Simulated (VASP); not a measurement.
# MoS2 (R-3m) in VASP: notebook, part 2 of 2

VASP 6.6.1. The steps go on from the part before.

**3. Single point, PBE+D3(BJ), collinear spin (17.12 Å³/atom)**

INCAR reads:

```
SYSTEM = MoS2
PREC = Accurate
ENCUT = 520
EDIFF = 1E-6
ISMEAR = 0
SIGMA = 0.05
LREAL = .False.
LASPH = .True.
NELM = 150
ALGO = Normal
ISIF = 2
LWAVE = .False.
LCHARG = .False.
ISPIN = 2
MAGMOM = 0.05 0 0
LORBIT = 11
LMAXMIX = 4
GGA = PE
IVDW = 12
NBANDS = 24
```

KPOINTS reads:

```
regular mesh
0
Gamma
  8 8 8
  0 0 0
```

POSCAR reads:

```
MoS2
1.0
    1.5740870365      0.9087995743      5.9854713535
   -1.5740870365      0.9087995743      5.9854713535
    0.0000000000     -1.8175991485      5.9854713535
Mo S
1 2
Direct
    0.0000000000      0.0000000000      0.0000000000
    0.7554050006      0.7554050006      0.7554050006
    0.2445949994      0.2445949994      0.2445949994
```

Potentials or basis: VASP PAW PBE potentials, release 64 (Mo_sv, S).

Command:

```sh
cat potpaw_PBE.64/Mo_sv/POTCAR potpaw_PBE.64/S/POTCAR > POTCAR
mpirun -np 1 vasp_std > vasp.out
```

OUTCAR:

```text
SYSTEM = MoS2
   PREC = Accurate
   ENCUT = 520
   EDIFF = 1E-6
   ISMEAR = 0
   LREAL = .False.
   LASPH = .True.
   NELM = 150
   ISIF = 2
   ISPIN = 2
   LORBIT = 11
   GGA = PE
   IVDW = 12
 IVDW          = 12

 ion  position               nearest neighbor table
   1  0.000  0.000  0.000-   2 2.42   2 2.42   3 2.42   3 2.42   2 2.42   3 2.42
   2  0.755  0.755  0.755-   1 2.42   1 2.42   1 2.42
   3  0.245  0.245  0.245-   1 2.42   1 2.42   1 2.42

  LATTYP: Found a trigonal (rhomboedric) cell.
 ALAT       =     6.2553604203
 COS(alpha) =     0.8733565291

  Lattice vectors:

 A1 = (   1.5740870365,   0.9087995743,   5.9854713535)
 A2 = (  -1.5740870365,   0.9087995743,   5.9854713535)
 A3 = (   0.0000000000,  -1.8175991485,   5.9854713535)

Analysis of symmetry for initial positions (statically):
=====================================================================
 Subroutine PRICEL returns:
 Original cell was already a primitive cell.

 Routine SETGRP: Setting up the symmetry group for a
 trigonal (rhombohedral) supercell.

[... 1496 lines left out ...]

 Edisp (eV)   -1.32990

 E8    (eV) :    -0.5369

  FORCE on cell =-STRESS in cart. coord.  units (eV):
  Direction    XX          YY          ZZ          XY          YZ          ZX
  --------------------------------------------------------------------------------------
  -------------------------------------------------------------------------------------
  Total      -0.13596    -0.13596    -0.13511     0.00000    -0.00000     0.00000
  in kB      -4.24009    -4.24009    -4.21371     0.00000    -0.00000     0.00000
  external pressure =       -4.23 kB  Pullay stress =        0.00 kB

 VOLUME and BASIS-vectors are now :
 -----------------------------------------------------------------------------
  energy-cutoff  :      520.00
  volume of cell :       51.37
      direct lattice vectors                 reciprocal lattice vectors
     1.574087036  0.908799574  5.985471354     0.317644443  0.183392105  0.055690407
    -1.574087036  0.908799574  5.985471354    -0.317644443  0.183392105  0.055690407
     0.000000000 -1.817599149  5.985471354     0.000000000 -0.366784209  0.055690407

 POSITION                                       TOTAL-FORCE (eV/Angst)
 -----------------------------------------------------------------------------------
      0.00000      0.00000      0.00000         0.000000     -0.000000     -0.000000
      0.00000      0.00000     13.56436         0.000000      0.000000      0.028540
      0.00000      0.00000      4.39205         0.000000     -0.000000     -0.028540
 -----------------------------------------------------------------------------------
    total drift:                                0.000000     -0.000000     -0.000000

  FREE ENERGIE OF THE ION-ELECTRON SYSTEM (eV)
  ---------------------------------------------------
  free  energy   TOTEN  =       -22.2768140215 eV

  energy  without entropy=      -22.2744544629  energy(sigma->0) =      -22.27563424

 total charge

# of ion       s       p       d       tot
------------------------------------------
    1        2.292   6.218   3.923  12.432
    2        1.370   2.319   0.000   3.689
    3        1.370   2.319   0.000   3.689
--------------------------------------------------
tot          5.031  10.856   3.923  19.810

 magnetization (x)

# of ion       s       p       d       tot
------------------------------------------
    1       -0.000  -0.000  -0.000  -0.000
    2        0.000   0.000   0.000   0.000
    3        0.000   0.000   0.000   0.000
--------------------------------------------------
tot         -0.000  -0.000  -0.000  -0.000
```

OSZICAR:

```text
N       E                     dE             d eps       ncg     rms          rms(c)
DAV:   1     0.176414092308E+03    0.17641E+03   -0.12852E+04  6256   0.101E+03
DAV:   2    -0.159758870748E+02   -0.19239E+03   -0.18553E+03  7632   0.279E+02
DAV:   3    -0.224262231997E+02   -0.64503E+01   -0.64060E+01  7984   0.483E+01
DAV:   4    -0.224832582505E+02   -0.57035E-01   -0.57023E-01  6976   0.496E+00
DAV:   5    -0.224840615821E+02   -0.80333E-03   -0.80329E-03  8088   0.582E-01    0.242E+01
DAV:   6    -0.215868664972E+02    0.89720E+00   -0.13442E+01  6664   0.175E+01    0.969E+00
DAV:   7    -0.211284073697E+02    0.45846E+00   -0.64102E+00  6368   0.115E+01    0.679E+00
DAV:   8    -0.209471284022E+02    0.18128E+00   -0.90231E-01  7064   0.441E+00    0.172E+00
DAV:   9    -0.209476149588E+02   -0.48656E-03   -0.23359E-02  7640   0.885E-01    0.612E-01
DAV:  10    -0.209468953408E+02    0.71962E-03   -0.40188E-03  7360   0.378E-01    0.158E-01
DAV:  11    -0.209469136276E+02   -0.18287E-04   -0.29574E-04  7648   0.896E-02    0.709E-02
DAV:  12    -0.209469054130E+02    0.82147E-05   -0.10509E-04  7480   0.534E-02    0.395E-02
DAV:  13    -0.209469077454E+02   -0.23325E-05   -0.27355E-05  7368   0.236E-02    0.186E-02
DAV:  14    -0.209469106433E+02   -0.28978E-05   -0.39372E-06  7408   0.104E-02    0.450E-03
DAV:  15    -0.209469105447E+02    0.98582E-07   -0.56872E-07  5432   0.387E-03
   1 F= -.22276814E+02 E0= -.22275634E+02  d E =-.235956E-02  mag=    -0.0000
```

It took 4.9 min on 1 thread of AMD EPYC 9R45 (Zen 5), shared host; peak memory 0.43 GiB.

Results:

```
Free energy                                           : -22.2768 eV
Pressure                                              : -0.4 GPa
Largest force                                         : 0.029 eV/Å
Band gap on the k mesh                                : zero (filled and empty bands overlap)
Net moment                                            : 0.00 μB per cell
Valence electrons inside the program's atomic spheres : Mo 12.43; S 3.69
Dispersion energy per atom                            : -0.443 eV
```

Forces in eV/Å, atoms in the order of the input:
```
Mo   0.000  0.000  0.000
S    0.000  0.000  0.029
S    0.000  0.000 -0.029
```

Caveat: three body term missing.

**4. Single point, PBE+D3(BJ), collinear spin (17.47 Å³/atom)**

This run uses another cell than the first one, of 17.47 Å³/atom.

INCAR reads:

```
ALGO     = Normal         # electronic algorithm
EDIFF    = 1E-7           # SCF threshold, eV
ENCUT    = 520            # plane-wave cutoff, eV
GGA      = PE             # functional
ISIF     = 2              # what is computed and relaxed
ISMEAR   = 0              # smearing method
ISPIN    = 2              # spin polarisation
IVDW     = 12             # dispersion correction
LASPH    = True           # aspherical terms in the spheres
LCHARG   = True           # write CHGCAR
LELF     = True           # ELF
LMAXMIX  = 4              # l up to which the mixer works
LORBIT   = 11             # projections on sites
LREAL    = False          # projectors in reciprocal space
LVHAR    = True         
LWAVE    = False          # write WAVECAR
MAGMOM   = 0.05 0 0       # initial moments
NBANDS   = 24             # bands
NELM     = 150            # most SCF steps
PREC     = Accurate       # precision mode
SIGMA    = 0.05           # smearing width, eV
```

KPOINTS reads:

```
k-points
0
Gamma
  8 8 8
```

POSCAR reads:

```
MoS2
1.0
    1.5809538822      0.9127641495      6.0522604667
   -1.5809538822      0.9127641495      6.0522604667
    0.0000000000     -1.8255282990      6.0522604667
Mo S
1 2
Direct
    0.0000000000      0.0000000000      0.0000000000
    0.7543044208      0.7543044208      0.7543044208
    0.2456955792      0.2456955792      0.2456955792
```

Potentials or basis: VASP PAW PBE potentials, release 64 (Mo_sv, S).

Command:

```sh
cat potpaw_PBE.64/Mo_sv/POTCAR potpaw_PBE.64/S/POTCAR > POTCAR
mpirun -np 1 vasp_std > vasp.out
```

OUTCAR:

```text
EDIFF = 1E-7
   ENCUT = 520
   GGA = PE
   ISIF = 2
   ISMEAR = 0
   ISPIN = 2
   IVDW = 12
   LASPH = True
   LORBIT = 11
   LREAL = False
   NELM = 150
   PREC = Accurate
 IVDW          = 12

 ion  position               nearest neighbor table
   1  0.000  0.000  0.000-   2 2.42   2 2.42   3 2.42   3 2.42   2 2.42   3 2.42
   2  0.754  0.754  0.754-   1 2.42   1 2.42   1 2.42
   3  0.246  0.246  0.246-   1 2.42   1 2.42   1 2.42

  LATTYP: Found a trigonal (rhomboedric) cell.
 ALAT       =     6.3215828973
 COS(alpha) =     0.8749116904

  Lattice vectors:

 A1 = (   1.5809538822,   0.9127641495,   6.0522604667)
 A2 = (  -1.5809538822,   0.9127641495,   6.0522604667)
 A3 = (   0.0000000000,  -1.8255282990,   6.0522604667)

Analysis of symmetry for initial positions (statically):
=====================================================================
 Subroutine PRICEL returns:
 Original cell was already a primitive cell.

 Routine SETGRP: Setting up the symmetry group for a
[... 1495 lines left out ...]
 [... further k-points ...]

------------------------ aborting loop because EDIFF is reached ----------------------------------------

 Edisp (eV)   -1.30285

 E8    (eV) :    -0.5260

  FORCE on cell =-STRESS in cart. coord.  units (eV):
  Direction    XX          YY          ZZ          XY          YZ          ZX
  --------------------------------------------------------------------------------------
  -------------------------------------------------------------------------------------
  Total      -0.48376    -0.48376    -0.50360     0.00000    -0.00000     0.00000
  in kB     -14.79088   -14.79088   -15.39748     0.00000    -0.00000     0.00000
  external pressure =      -14.99 kB  Pullay stress =        0.00 kB

 VOLUME and BASIS-vectors are now :
 -----------------------------------------------------------------------------
  energy-cutoff  :      520.00
  volume of cell :       52.40
      direct lattice vectors                 reciprocal lattice vectors
     1.580953882  0.912764149  6.052260467     0.316264760  0.182595544  0.055075841
    -1.580953882  0.912764149  6.052260467    -0.316264760  0.182595544  0.055075841
     0.000000000 -1.825528299  6.052260467     0.000000000 -0.365191089  0.055075841

 POSITION                                       TOTAL-FORCE (eV/Angst)
 -----------------------------------------------------------------------------------
      0.00000      0.00000      0.00000         0.000000      0.000000     -0.000000
      0.00000      0.00000     13.69574         0.000000     -0.000000     -0.012918
      0.00000      0.00000      4.46104         0.000000     -0.000000      0.012918
 -----------------------------------------------------------------------------------
    total drift:                               -0.000000     -0.000000      0.000000

  FREE ENERGIE OF THE ION-ELECTRON SYSTEM (eV)
  ---------------------------------------------------
  free  energy   TOTEN  =       -22.2706558070 eV

  energy  without entropy=      -22.2686606427  energy(sigma->0) =      -22.26965822

 total charge

# of ion       s       p       d       tot
------------------------------------------
    1        2.290   6.215   3.908  12.413
    2        1.369   2.318   0.000   3.687
    3        1.369   2.318   0.000   3.687
--------------------------------------------------
tot          5.028  10.851   3.908  19.787

 magnetization (x)

# of ion       s       p       d       tot
------------------------------------------
    1       -0.000  -0.000  -0.000  -0.000
    2        0.000   0.000   0.000   0.000
    3        0.000   0.000   0.000   0.000
--------------------------------------------------
tot         -0.000  -0.000  -0.000  -0.000
```

OSZICAR:

```text
N       E                     dE             d eps       ncg     rms          rms(c)
DAV:   1     0.176349869492E+03    0.17635E+03   -0.12803E+04  6256   0.100E+03
DAV:   2    -0.160178509238E+02   -0.19237E+03   -0.18546E+03  7680   0.278E+02
DAV:   3    -0.224767571190E+02   -0.64589E+01   -0.64126E+01  8008   0.481E+01
DAV:   4    -0.225348748544E+02   -0.58118E-01   -0.58093E-01  6920   0.498E+00
DAV:   5    -0.225357155974E+02   -0.84074E-03   -0.84071E-03  8144   0.592E-01    0.238E+01
DAV:   6    -0.216235421628E+02    0.91217E+00   -0.13759E+01  6664   0.177E+01    0.963E+00
DAV:   7    -0.211463032343E+02    0.47724E+00   -0.65134E+00  6368   0.115E+01    0.667E+00
DAV:   8    -0.209678527442E+02    0.17845E+00   -0.88937E-01  7120   0.438E+00    0.168E+00
DAV:   9    -0.209686976197E+02   -0.84488E-03   -0.23492E-02  7608   0.886E-01    0.622E-01
DAV:  10    -0.209677773594E+02    0.92026E-03   -0.54728E-03  7408   0.419E-01    0.146E-01
DAV:  11    -0.209678078041E+02   -0.30445E-04   -0.29089E-04  7640   0.932E-02    0.601E-02
DAV:  12    -0.209677964210E+02    0.11383E-04   -0.11216E-04  7632   0.539E-02    0.306E-02
DAV:  13    -0.209677995229E+02   -0.31019E-05   -0.19948E-05  7296   0.207E-02    0.161E-02
DAV:  14    -0.209678027679E+02   -0.32450E-05   -0.35508E-06  7432   0.102E-02    0.374E-03
DAV:  15    -0.209678027451E+02    0.22775E-07   -0.32567E-07  7816   0.298E-03
   1 F= -.22270656E+02 E0= -.22269658E+02  d E =-.199516E-02  mag=    -0.0000
```

Run time: 5.3 min. Hardware: 1 thread of AMD EPYC 9R45 (Zen 5), shared host; peak memory 0.44 GiB.

Results:

* Free energy: -22.2707 eV
* Pressure: -1.5 GPa
* Largest force: 0.013 eV/Å
* Band gap on the k mesh: zero (filled and empty bands overlap)
* Net moment: 0.00 μB per cell
* Valence electrons inside the program's atomic spheres: Mo 12.41; S 3.69
* Dispersion energy per atom: -0.434 eV

Forces on the atoms (eV/Å):
```
Mo   0.000  0.000  0.000
S    0.000  0.000 -0.013
S    0.000  0.000  0.013
```

Levels at points of the mesh, in eV from the Fermi level:
Spin up:
| k point | band 10 | band 11 | band 12 | band 13 | band 14 | band 15 | band 16 | band 17 |
| --- | --- | --- | --- | --- | --- | --- | --- | --- |
| (0.00, 0.00, 0.00) | -1.56 | -1.43 | -0.84 | -0.84 | -0.05 | -0.05 | 3.17 | 3.17 |
| (0.50, 0.00, 0.00) | -4.03 | -2.76 | -1.96 | -1.37 | 1.23 | 2.05 | 3.13 | 3.94 |
| (0.50, 0.50, 0.00) | -3.92 | -2.82 | -2.35 | -1.69 | 1.23 | 1.76 | 3.71 | 4.71 |
| (0.50, 0.50, 0.50) | -3.74 | -0.83 | -0.83 | -0.20 | -0.20 | -0.14 | 3.33 | 3.33 |
Spin down:
| k point | band 9 | band 10 | band 11 | band 12 | band 13 | band 14 | band 15 | band 16 | band 17 | band 18 |
| --- | --- | --- | --- | --- | --- | --- | --- | --- | --- | --- |
| (0.00, 0.00, 0.00) | -3.77 | -1.56 | -1.43 | -0.84 | -0.84 | -0.05 | -0.05 | 3.17 | 3.17 | 6.29 |
| (0.50, 0.00, 0.00) | -5.29 | -4.03 | -2.76 | -1.96 | -1.37 | 1.23 | 2.05 | 3.13 | 3.94 | 5.59 |
| (0.50, 0.50, 0.00) | -4.50 | -3.92 | -2.82 | -2.35 | -1.69 | 1.23 | 1.76 | 3.71 | 4.71 | 4.86 |
| (0.50, 0.50, 0.50) | -3.74 | -3.74 | -0.83 | -0.83 | -0.20 | -0.20 | -0.14 | 3.33 | 3.33 | 6.40 |

Caveat: three body term missing.

**5. The runs side by side**

| cell | gap on the mesh (eV) | pressure (GPa) | moment (μB) | largest force (eV/Å) |
| --- | --- | --- | --- | --- |
| a = 6.252 Å, angles 29.2°, 3 atoms, atomic positions A | none | -0.7 | 0.00 | 0.01 |
| a = 6.255 Å, angles 29.1°, 3 atoms, atomic positions B | none | -0.4 | 0.00 | 0.03 |
| a = 6.322 Å, angles 29.0°, 3 atoms, atomic positions C | none | -1.5 | 0.00 | 0.01 |

Alike in all rows: task single point; level PBE+D3(BJ); potentials or basis VASP PAW PBE potentials, release 64 (Mo_sv, S); spin collinear; k mesh 8 × 8 × 8; cutoff (eV) 520; smearing gaussian 0.05 eV.

Caveats: three body term missing.

Absolute energies hang on the potentials; compare differences alone.
